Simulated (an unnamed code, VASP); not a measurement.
## TaN in VASP and in the unnamed code

The input INCAR:

```
PREC = Accurate
ENCUT = 700
EDIFF = 1E-6
ISMEAR = 0
SIGMA = 0.05
LREAL = False
LASPH = True
NELM = 200
ALGO = Normal
ISIF = 2
LWAVE = False
LCHARG = False
ISPIN = 2
MAGMOM = 0 0 0 0 0 0
LORBIT = 11
LMAXMIX = 4
LDAU = True
LDAUTYPE = 2
LDAUL = 2 -1
LDAUU = 5 0
LDAUJ = 0 0
LDAUPRINT = 1
GGA = PS
NBANDS = 40
GGA_COMPAT = False
```

Contents of KPOINTS:

```
Automatic mesh
0
Gamma
  4 4 6
```

The input POSCAR:

```
TaN
1.0
    5.1960001500      0.0000000000      0.0000000000
   -2.5980000800      4.4998681300      0.0000000000
    0.0000000000      0.0000000000      2.9109996000
Ta N
3 3
Direct
    0.3333333333      0.6666666667      0.5000000000
    0.6666666667      0.3333333333      0.5000000000
    0.0000000000      0.0000000000      0.0000000000
    0.3928500000      0.0000000000      0.0000000000
    0.6071500000      0.6071500000      0.0000000000
    0.0000000000      0.3928500000      0.0000000000
```

Input for the unnamed code:

```yaml
crystal:
  lattice:
    - [5.19600015, 0.0, 0.0]
    - [-2.59800008, 4.49986813, 0.0]
    - [0.0, 0.0, 2.9109996]
  atoms:
    - { symbol: Ta, position: [0.3333333333, 0.6666666667, 0.5], spin: 0.3 }
    - { symbol: Ta, position: [0.6666666667, 0.3333333333, 0.5], spin: 0.3 }
    - { symbol: Ta, position: [0.0, 0.0, 0.0], spin: 0.3 }
    - { symbol: "N", position: [0.39285, 0.0, 0.0] }
    - { symbol: "N", position: [0.60715, 0.60715, 0.0] }
    - { symbol: "N", position: [0.0, 0.39285, 0.0] }
basis:
  ecutwfc: 420
  ecutrho_ratio: 4
kpoints:
  mp_grid: { grid: [4, 4, 6] }
hamiltonian:
  xc: pbesol
  hubbard:
    sites:
      - { site: 0, l: d, u_eff: 5.0, starting_ns: [{ spin: up, occupation_matrix: s0up }, { spin: down, occupation_matrix: s0down }] }
      - { site: 1, l: d, u_eff: 5.0, starting_ns: [{ spin: up, occupation_matrix: s1up }, { spin: down, occupation_matrix: s1down }] }
      - { site: 2, l: d, u_eff: 5.0, starting_ns: [{ spin: up, occupation_matrix: s2up }, { spin: down, occupation_matrix: s2down }] }
    occupation_matrices:
      s0up:
        matrix:
          - [0.97, 0.0, 0.0, 0.0, 0.0]
          - [0.0, 0.02, 0.0, 0.0, 0.0]
          - [0.0, 0.0, 0.02, 0.0, 0.0]
          - [0.0, 0.0, 0.0, 0.02, 0.0]
          - [0.0, 0.0, 0.0, 0.0, 0.02]
      s0down:
        matrix:
          - [0.02, 0.0, 0.0, 0.0, 0.0]
          - [0.0, 0.02, 0.0, 0.0, 0.0]
          - [0.0, 0.0, 0.02, 0.0, 0.0]
          - [0.0, 0.0, 0.0, 0.02, 0.0]
          - [0.0, 0.0, 0.0, 0.0, 0.97]
      s1up:
        matrix:
          - [0.02, 0.0, 0.0, 0.0, 0.0]
          - [0.0, 0.02, 0.0, 0.0, 0.0]
          - [0.0, 0.0, 0.02, 0.0, 0.0]
          - [0.0, 0.0, 0.0, 0.02, 0.0]
          - [0.0, 0.0, 0.0, 0.0, 0.97]
      s1down:
        matrix:
          - [0.02, 0.0, 0.0, 0.0, 0.0]
          - [0.0, 0.02, 0.0, 0.0, 0.0]
          - [0.0, 0.0, 0.97, 0.0, 0.0]
          - [0.0, 0.0, 0.0, 0.02, 0.0]
          - [0.0, 0.0, 0.0, 0.0, 0.02]
      s2up:
        matrix:
          - [0.02, 0.0, 0.0, 0.0, 0.0]
          - [0.0, 0.97, 0.0, 0.0, 0.0]
          - [0.0, 0.0, 0.02, 0.0, 0.0]
          - [0.0, 0.0, 0.0, 0.02, 0.0]
          - [0.0, 0.0, 0.0, 0.0, 0.02]
      s2down:
        matrix:
          - [0.02, 0.0, 0.0, 0.0, 0.0]
          - [0.0, 0.02, 0.0, 0.0, 0.0]
          - [0.0, 0.0, 0.02, 0.0, 0.0]
          - [0.0, 0.0, 0.0, 0.02, 0.0]
          - [0.0, 0.0, 0.0, 0.0, 0.97]
    ns_hold: { iters: 12 }
scf:
  occupations: { method: gaussian, width: 0.05 }
  lower_state_search: "off"
  max_iter: 150
output:
  forces: true
  stress: true
  eigenvalues: true
  populations: true
  hubbard: { sites: [{ site: 0, l: d }, { site: 1, l: d }, { site: 2, l: d }] }
magnetization:
  spin_polarized: true
```

Alike in both runs: task single point; functional PBEsol; k mesh 4 × 4 × 6; occupations gaussian, width 0.05 eV; collinear spin; Hubbard terms Ta d U = 5.0 eV.

```csv
,VASP,unnamed code
version,VASP 6.6.1,unnamed code
potentials or method,"VASP PAW PBE potentials, release 64 (Ta_sv_GW, N)","scalar-relativistic, plane waves, PAW"
plane-wave cutoff (eV),700,420
valence electrons in the cell,54,54
```

VASP gave:

- gap on the k mesh at the Fermi level (eV): none
- pressure (GPa): 12.3
- traceless stress, the component that is largest in VASP (GPa): 1.69
- rms of the force components (eV/Å): 0.149

Which values does the unnamed code return?

gap on the k mesh at the Fermi level (eV): none; pressure (GPa): 1.1; traceless stress, the component that is largest in VASP (GPa): 0.19; rms of the force components (eV/Å): 0.005.

VASP's potentials were made for PBE, not for PBEsol. The programs project onto different local orbitals, so the same U acts differently, and such runs can settle in different states. Atom by atom the forces differ by 0.154 eV/Å (rms over components). A gap of «none» marks a metal or a gap that the smearing closes. The unnamed code's warnings: filled band counts differ across k points, seeded moment not kept, specified occupation not kept, symmetry narrowed by occupation matrices.

Neither program's run includes spin-orbit coupling.

Cost of the runs:

- unnamed code: 31 s of wall time on 4 threads of an Arm Neoverse V1, started by `dft run input.yaml --threads 4 --pin off --max-ram 6144MiB --backend cpu --events-out ev --progress --plain --runs-dir out`.

Each run was timed once on a host shared with other jobs, which can slow it. A time includes anything else that the run computed. The unnamed code was a development build. These times show the scale of the cost.
